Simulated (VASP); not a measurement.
A run of VASP 6.6.1:

The input INCAR:

```
  PREC = Accurate
  ENCUT = 500
  EDIFF = 1E-6
  ISMEAR = 1
  SIGMA = 0.15
  LREAL = False
  LASPH = True
  NELM = 120
  ALGO = Normal
  ISIF = 2
  LWAVE = False
  LCHARG = False
  NBANDS = 12
  GGA_COMPAT = False
```

The input KPOINTS:

```
Automatic mesh
0
Gamma
  10 10 10
  0.5 0.5 0.5
```

The input POSCAR:

```
Ti
1.0
   -1.6410000000      1.6410000000      1.6410000000
    1.6410000000     -1.6410000000      1.6410000000
    1.6410000000      1.6410000000     -1.6410000000
Ti
1
Direct
    0.0000000000      0.0000000000      0.0000000000
```

Potentials or basis: VASP PAW LDA potentials, release 64 (Ti_sv).

Command:

```sh
$ cat potpaw_LDA.64/Ti_sv/POTCAR > POTCAR
$ mpirun -np 1 vasp_std > vasp.out
```

Hardware: 1 thread of Intel Xeon 8481C (shared host).

Q: How long does it take, and how much memory?

A: Wall time 4.6 s on 1 thread of Intel Xeon 8481C, with other jobs on the host, peak memory 0.13 GiB. Counts: scf iterations 12, k points 44.
